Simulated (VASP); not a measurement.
# MoS2 (P6_3/mmc) in VASP: a series of runs

MoS2 is run at these levels: PBEsol; tasks: single point.

Program: VASP 6.6.1. These are calculated values, not measurements. Logs are shortened: lines on timing, memory, paths and dates and some standing lists are left out, and cuts for length are marked.

## (1) The cell of the first run

Symmetry: P6_3/mmc, No. 194, hexagonal system. The conventional cell has a = 3.068 Å, b = 3.068 Å, c = 11.331 Å, α = 90.00°, β = 90.00°, γ = 120.00°. Within 3.1 Å of Mo (site symmetry -6m2) lie 6 S at 2.37 Å and 6 Mo at 3.07 Å. S (site symmetry 3m) has 3 Mo at 2.37 Å and 10 S at 3.07 to 3.14 Å within 3.2 Å.

## (2) Single point, PBEsol

Contents of INCAR:

```
SYSTEM = MoS2
  PREC = Accurate
  ENCUT = 500
  EDIFF = 1E-6
  ISMEAR = 0
  SIGMA = 0.01
  LREAL = .FALSE.
  LASPH = .TRUE.
  NELM = 120
  ALGO = Normal
  ISIF = 2
  LWAVE = .FALSE.
  LCHARG = .TRUE.
  GGA = PS
  LELF = .TRUE.
  LVHAR = .TRUE.
  NBANDS = 35
  GGA_COMPAT = .FALSE.
```

Contents of KPOINTS:

```
regular mesh
0
G
  6 6 2
  0 0 0
```

Contents of POSCAR:

```
MoS2
1.0
    3.0675377735      0.0000000000      0.0000000000
   -1.5337688868      2.6565656389      0.0000000000
    0.0000000000      0.0000000000     11.3314159775
Mo S
2 4
Direct
    0.3333333333      0.6666666667      0.2500000000
    0.6666666667      0.3333333333      0.7500000000
    0.3333333333      0.6666666667      0.6116662424
    0.6666666667      0.3333333333      0.1116662424
    0.3333333333      0.6666666667      0.8883337576
    0.6666666667      0.3333333333      0.3883337576
```

Potentials or basis: VASP PAW PBE potentials, release 64 (Mo_sv, S).

Command:

```
cat potpaw_PBE.64/Mo_sv/POTCAR potpaw_PBE.64/S/POTCAR > POTCAR
mpirun -np 1 vasp_std > vasp.out
```

OUTCAR:

```text
SYSTEM = MoS2
   PREC = Accurate
   ENCUT = 500
   EDIFF = 1E-6
   ISMEAR = 0
   LREAL = .FALSE.
   LASPH = .TRUE.
   NELM = 120
   ISIF = 2
   GGA = PS

 ion  position               nearest neighbor table
   1  0.333  0.667  0.250-   4 2.37   6 2.37   4 2.37   6 2.37   4 2.37   6 2.37
   2  0.667  0.333  0.750-   3 2.37   5 2.37   3 2.37   5 2.37   3 2.37   5 2.37
   3  0.333  0.667  0.612-   2 2.37   2 2.37   2 2.37
   4  0.667  0.333  0.112-   1 2.37   1 2.37   1 2.37
   5  0.333  0.667  0.888-   2 2.37   2 2.37   2 2.37
   6  0.667  0.333  0.388-   1 2.37   1 2.37   1 2.37

  LATTYP: Found a hexagonal cell.
 ALAT       =     3.0675377735
 C/A-ratio  =     3.6939776505

  Lattice vectors:

 A1 = (   3.0675377735,   0.0000000000,   0.0000000000)
 A2 = (  -1.5337688868,   2.6565656389,   0.0000000000)
 A3 = (   0.0000000000,   0.0000000000,  11.3314159775)

Analysis of symmetry for initial positions (statically):
=====================================================================
 Subroutine PRICEL returns:
 Original cell was already a primitive cell.

 Routine SETGRP: Setting up the symmetry group for a
 hexagonal supercell.

 Subroutine GETGRP returns: Found 24 space group operations
 (whereof 12 operations were pure point group operations)
 out of a pool of 24 trial point group operations.

The static configuration has the point symmetry D_3d.
 The point group associated with its full space group is D_6h.

Analysis of symmetry for dynamics (positions and initial velocities):
=====================================================================
 Subroutine PRICEL returns:
 Original cell was already a primitive cell.

 Routine SETGRP: Setting up the symmetry group for a
 hexagonal supercell.

 Subroutine GETGRP returns: Found 24 space group operations
 (whereof 12 operations were pure point group operations)
 out of a pool of 24 trial point group operations.

The dynamic configuration has the point symmetry D_3d.
 The point group associated with its full space group is D_6h.

 Subroutine INISYM returns: Found 24 space group operations
 (whereof 12 operations are pure point group operations),
 and found     1 'primitive' translations

----------------------------------------------------------------------------------------

                                     Primitive cell

  volume of cell :      92.3410

  direct lattice vectors                    reciprocal lattice vectors
     3.067537773  0.000000000  0.000000000     0.325994356  0.188212929  0.000000000
    -1.533768887  2.656565639  0.000000000     0.000000000  0.376425858  0.000000000
     0.000000000  0.000000000 11.331415978     0.000000000  0.000000000  0.088250224

  length of vectors
     3.067537773  3.067537774 11.331415978     0.376425858  0.376425858  0.088250224

  position of ions in fractional coordinates (direct lattice)
     0.333333333  0.666666667  0.250000000
     0.666666667  0.333333333  0.750000000
     0.333333333  0.666666667  0.611666242
     0.666666667  0.333333333  0.111666242
     0.333333333  0.666666667  0.888333758
     0.666666667  0.333333333  0.388333758

  ion indices of the primitive-cell ions
   primitive index   ion index
                 1           1
                 2           2
                 3           3
                 4           4
                 5           5
                 6           6

----------------------------------------------------------------------------------------

 KPOINTS: regular mesh

Automatic generation of k-mesh.
 Grid dimensions read from file:
 generate k-points for:    6    6    2

 Generating k-lattice:

  Cartesian coordinates                     Fractional coordinates (reciprocal lattice)
     0.054332393  0.031368822  0.000000000     0.166666667 -0.000000000  0.000000000
     0.000000000  0.062737643  0.000000000     0.000000000  0.166666667  0.000000000
     0.000000000  0.000000000  0.044125112     0.000000000  0.000000000  0.500000000

  Length of vectors
     0.062737643  0.062737643  0.044125112

  Shift w.r.t. Gamma in fractional coordinates (k-lattice)
     0.000000000  0.000000000  0.000000000

 Subroutine IBZKPT returns following result:
 ===========================================

 Found     14 irreducible k-points:

 Following reciprocal coordinates:
            Coordinates               Weight
  0.000000  0.000000  0.000000      1.000000
  0.166667 -0.000000  0.000000      6.000000
  0.333333 -0.000000  0.000000      6.000000
  0.500000 -0.000000  0.000000      3.000000
  0.166667  0.166667  0.000000      6.000000
  0.333333  0.166667  0.000000     12.000000
  0.333333  0.333333  0.000000      2.000000
  0.000000  0.000000  0.500000      1.000000
  0.166667 -0.000000  0.500000      6.000000
  0.333333 -0.000000  0.500000      6.000000
  0.500000 -0.000000  0.500000      3.000000
  0.166667  0.166667  0.500000      6.000000
  0.333333  0.166667  0.500000     12.000000
  0.333333  0.333333  0.500000      2.000000
   k-points           NKPTS =     14   k-points in BZ     NKDIM =     14   number of bands    NBANDS=     35
   number of dos      NEDOS =    301   number of ions     NIONS =      6
   total plane-waves  NPLWV =  48384
   dimension x,y,z NGX =    24 NGY =   24 NGZ =   84
   dimension x,y,z NGXF=    48 NGYF=   48 NGZF=  168
   ions per type =               2   4
   NGX,Y,Z   is equivalent  to a cutoff of  13.01, 13.01, 12.32 a.u.
   NGXF,Y,Z  is equivalent  to a cutoff of  26.01, 26.01, 24.65 a.u.
 SYSTEM =  MoS2
   PREC   = accura    normal or accurate (medium, high low for compatibility)
   ISTART =      0    job   : 0-new  1-cont  2-samecut
   ICHARG =      2    charge: 1-file 2-atom 10-const
   ISPIN  =      1    spin polarized calculation?
   LNONCOLLINEAR =      F non collinear calculations
   LSORBIT =      F    spin-orbit coupling
   LASPH  =      T    aspherical Exc in radial PAW
   ENCUT  =  500.0 eV  36.75 Ry    6.06 a.u.   5.59  5.59 20.66*2*pi/ulx,y,z
   NELM   =    120;   NELMIN=  2; NELMDL= -5     # of ELM steps
   EDIFF  = 0.1E-05   stopping-criterion for ELM
   LREAL  =      F    real-space projection
   EDIFFG = 0.1E-04   stopping-criterion for IOM
   NSW    =      0    number of steps for IOM
   IBRION =     -1    ionic relax: 0-MD 1-quasi-New 2-CG
   NFREE  =      0    steps in history (QN), initial steepest desc. (CG)
   ISIF   =      2    stress and relaxation
   ISYM   =      2    0-nonsym 1-usesym 2-fastsym
   POTIM  = 0.5000    time-step for ionic-motion
   TEBEG  =    0.0;   TEEND  =   0.0 temperature during run
   PSTRESS=    0.0 pullay stress
   NELECT =      52.0000    total number of electrons
   NUPDOWN=      -1.0000    fix difference up-down
   EMIN   =  10.00;   EMAX   =-10.00  energy-range for DOS
   EFERMI =   0.00;   METHOD = LEGACY
   ISMEAR =     0;   SIGMA  =   0.01  broadening in eV -4-tet -1-fermi 0-gaus
   EFERMI_NEDOS =   21; number of points for ismear=-14 and -15
   IALGO  =     38    algorithm
   IMIX   =      4    mixing-type and parameters
     AMIX     =   0.40;   BMIX     =  1.00
     AMIX_MAG =   1.60;   BMIX_MAG =  1.00
  volume/ion in A,a.u.               =      15.39       103.86
  Fermi-wavevector in a.u.,A,eV,Ry     =   1.351899  2.554720 24.866445  1.827632
  Thomas-Fermi vector in A             =   2.479283
   LORBIT       =      0    0 simple, 1 ext, 2 COOP (PROOUT), +10 PAW based schemes
   GGA     = PS    functional components
   LHFCALC =     F    Hartree Fock is set to
   AEXX    =    0.0000 exact exchange contribution
   IVDW    =     0    specifies the selected vdW correction
   LEPSILON=     F    determine dielectric tensor
   LRPA    =     F    only Hartree local field effects (RPA)
 non-spin polarized calculation
 Gauss-broadening in eV      SIGMA  =   0.01
  energy-cutoff  :      500.00
  volume of cell :       92.34
 maximum number of plane-waves:      2381
 NGX is ok and might be reduce to    24

 number of electron      52.0000002 magnetization

 Free energy of the ion-electron system (eV)
  ---------------------------------------------------
  ext. energy  EPLUGINS =         0.00000000
  ---------------------------------------------------
  free energy    TOTEN  =       -46.55734075 eV

  energy without entropy =      -46.55734075  energy(sigma->0) =      -46.55734075

 E-fermi :   9.8657     XC(G=0): -11.8937

 val. band max:        9.7736965364   @ k =   0.0000   0.0000   0.0000
 cond. band min:      10.0808229696   @ k =   0.1667   0.1667   0.0000
 fundamental gap:      0.3071264332
 Fermi energy:         9.8656555044

 k-point     1 :       0.0000    0.0000    0.0000
  band No.  band energies     occupation
      1     -51.8524      2.00000
      2     -51.8523      2.00000
      3     -26.1245      2.00000
      4     -26.1239      2.00000
      5     -25.7637      2.00000
      6     -25.7637      2.00000
[... 27 lines left out ...]
     34      12.2654      0.00000
     35      15.4892      0.00000

 k-point     2 :       0.1667   -0.0000    0.0000
  band No.  band energies     occupation
      1     -51.8369      2.00000
      2     -51.8369      2.00000
      3     -26.0958      2.00000
      4     -26.0953      2.00000
      5     -25.9051      2.00000
      6     -25.9051      2.00000
[... 27 lines left out ...]
     34      12.6102      0.00000
     35      17.0327      0.00000

 k-point     3 :       0.3333   -0.0000    0.0000
  band No.  band energies     occupation
      1     -51.8058      2.00000
      2     -51.8058      2.00000
      3     -26.1793      2.00000
      4     -26.1793      2.00000
      5     -26.0379      2.00000
      6     -26.0376      2.00000
[... 27 lines left out ...]
     34      13.5799      0.00000
     35      15.9916      0.00000

 k-point     4 :       0.5000   -0.0000    0.0000
  band No.  band energies     occupation
      1     -51.7902      2.00000
      2     -51.7902      2.00000
      3     -26.3125      2.00000
      4     -26.3125      2.00000
      5     -26.0087      2.00000
      6     -26.0086      2.00000
[... 27 lines left out ...]
     34      13.8782      0.00000
     35      14.9183      0.00000

 k-point     5 :       0.1667    0.1667    0.0000
  band No.  band energies     occupation
      1     -51.8136      2.00000
      2     -51.8136      2.00000
      3     -26.0858      2.00000
      4     -26.0858      2.00000
      5     -26.0524      2.00000
      6     -26.0521      2.00000
[... 258 lines left out ...]
 k-point    12 :       0.1667    0.1667    0.5000
  band No.  band energies     occupation
      1     -51.8136      2.00000
      2     -51.8136      2.00000
      3     -26.0858      2.00000
      4     -26.0858      2.00000
      5     -26.0523      2.00000
      6     -26.0523      2.00000
[... 27 lines left out ...]
     34      13.4347      0.00000
     35      17.1242      0.00000

 k-point    13 :       0.3333    0.1667    0.5000
  band No.  band energies     occupation
      1     -51.7902      2.00000
      2     -51.7902      2.00000
      3     -26.2442      2.00000
      4     -26.2442      2.00000
      5     -26.0087      2.00000
      6     -26.0087      2.00000
[... 27 lines left out ...]
     34      13.6512      0.00000
     35      16.3178      0.00000

 k-point    14 :       0.3333    0.3333    0.5000
  band No.  band energies     occupation
      1     -51.7824      2.00000
      2     -51.7824      2.00000
      3     -26.1763      2.00000
      4     -26.1763      2.00000
      5     -26.1158      2.00000
      6     -26.1158      2.00000
[... 27 lines left out ...]
     34      14.0646      0.00000
     35      16.5768      0.00000

------------------------ aborting loop because EDIFF is reached ----------------------------------------

  FORCE on cell =-STRESS in cart. coord.  units (eV):
  Direction    XX          YY          ZZ          XY          YZ          ZX
  --------------------------------------------------------------------------------------
  -------------------------------------------------------------------------------------
  Total        5.7626611      5.7626611      5.7455195     -0.0000000      0.0000000      0.0000000
  in kB       99.9859566     99.9859566     99.6885391     -0.0000000      0.0000000      0.0000000
  external PRESSURE =      99.8868174 kB  Pullay stress =       0.0000000 kB

 VOLUME and BASIS-vectors are now :
 -----------------------------------------------------------------------------
  energy-cutoff  :      500.00
  volume of cell :       92.34
      direct lattice vectors                 reciprocal lattice vectors
     3.067537773  0.000000000  0.000000000     0.325994356  0.188212929  0.000000000
    -1.533768887  2.656565639  0.000000000     0.000000000  0.376425858  0.000000000
     0.000000000  0.000000000 11.331415978     0.000000000  0.000000000  0.088250224

 POSITION                                       TOTAL-FORCE (eV/Angst)
 -----------------------------------------------------------------------------------
     -0.00000      1.77104      2.83285         0.000000      0.000000      0.000000
      1.53377      0.88552      8.49856         0.000000     -0.000000      0.000000
     -0.00000      1.77104      6.93104        -0.000000      0.000000      0.007084
      1.53377      0.88552      1.26534         0.000000     -0.000000      0.007084
     -0.00000      1.77104     10.06608        -0.000000      0.000000     -0.007084
      1.53377      0.88552      4.40037         0.000000     -0.000000     -0.007084
 -----------------------------------------------------------------------------------
    total drift:                                0.000000     -0.000000      0.000000

  FREE ENERGIE OF THE ION-ELECTRON SYSTEM (eV)
  ---------------------------------------------------
  free  energy   TOTEN  =       -46.5573407496 eV

  energy  without entropy=      -46.5573407496  energy(sigma->0) =      -46.55734075
```

Wall time 71 s (1 thread of Intel Xeon 8481C, shared host); peak memory 0.21 GiB.

What came out:

```
Free energy            : -46.5573 eV
Pressure               : 10.0 GPa
Largest force          : 0.007 eV/Å
Band gap on the k mesh : 0.31 eV (least direct gap 1.68 eV)
```

Forces on the atoms (eV/Å):
```
Mo   0.000  0.000  0.000
Mo   0.000  0.000  0.000
S    0.000  0.000  0.007
S    0.000  0.000  0.007
S    0.000  0.000 -0.007
S    0.000  0.000 -0.007
```

Caveat: the cell stands under pressure; the PAW data sets were made with another functional, which shifts forces and pressure a little. A k mesh can miss the band edges.

## (3) Single point, PBEsol

This run uses another cell than the first one, of 16.91 Å³/atom.

Contents of INCAR:

```
SYSTEM = MoS2
ALGO     = Normal         ! electronic algorithm
EDIFF    = 1E-6           ! SCF threshold, eV
ENCUT    = 500            ! plane-wave cutoff, eV
GGA      = PS             ! functional
GGA_COMPAT= .False.      
ISIF     = 2              ! what is computed and relaxed
ISMEAR   = 0              ! smearing method
LASPH    = .True.         ! aspherical terms in the spheres
LCHARG   = .False.        ! write CHGCAR
LREAL    = .False.        ! projectors in reciprocal space
LWAVE    = .False.        ! write WAVECAR
NBANDS   = 35             ! bands
NELM     = 120            ! most SCF steps
PREC     = Accurate       ! precision mode
SIGMA    = 0.01           ! smearing width, eV
```

Contents of KPOINTS:

```
k-points
0
Gamma
  6 6 2
  0 0 0
```

Contents of POSCAR:

```
MoS2
1.0
    3.1244063531      0.0000000000      0.0000000000
   -1.5622031766      2.7058152736      0.0000000000
    0.0000000000      0.0000000000     12.0001966293
Mo S
2 4
Direct
    0.3333333333      0.6666666667      0.2500000000
    0.6666666667      0.3333333333      0.7500000000
    0.3333333333      0.6666666667      0.6198823391
    0.6666666667      0.3333333333      0.1198823391
    0.3333333333      0.6666666667      0.8801176609
    0.6666666667      0.3333333333      0.3801176609
```

Potentials or basis: VASP PAW PBE potentials, release 64 (Mo_sv, S).

Command:

```
cat potpaw_PBE.64/Mo_sv/POTCAR potpaw_PBE.64/S/POTCAR > POTCAR
mpirun -np 1 vasp_std > vasp.out
```

It took 67 s on 1 thread of Intel Xeon 8481C, shared host; peak memory 0.22 GiB.

Results (log left out):

| Property | Result |
| --- | --- |
| Free energy | -46.8716 eV |
| Pressure | 2.0 GPa |
| Band gap on the k mesh | 0.73 eV (least direct gap 1.77 eV) |

Levels at points of the mesh, in eV from the valence-band top:
```
           k point  band 24  band 25  band 26  band 27  band 28  band 29
(0.00, 0.00, 0.00)    -1.41    -1.10     0.00     2.14     2.14     2.17
(0.50, 0.00, 0.00)    -1.56    -1.50    -1.40     1.68     1.74     2.02
(0.00, 0.00, 0.50)    -2.20    -0.28    -0.28     2.14     2.14     2.14
(0.50, 0.00, 0.50)    -1.64    -1.47    -1.47     1.70     1.70     2.22
```

Caveat: the PAW data sets were made with another functional, which shifts forces and pressure a little; this functional lacks dispersion, which binds layers or chains, so the pressure and a relaxed spacing across them are unreliable.
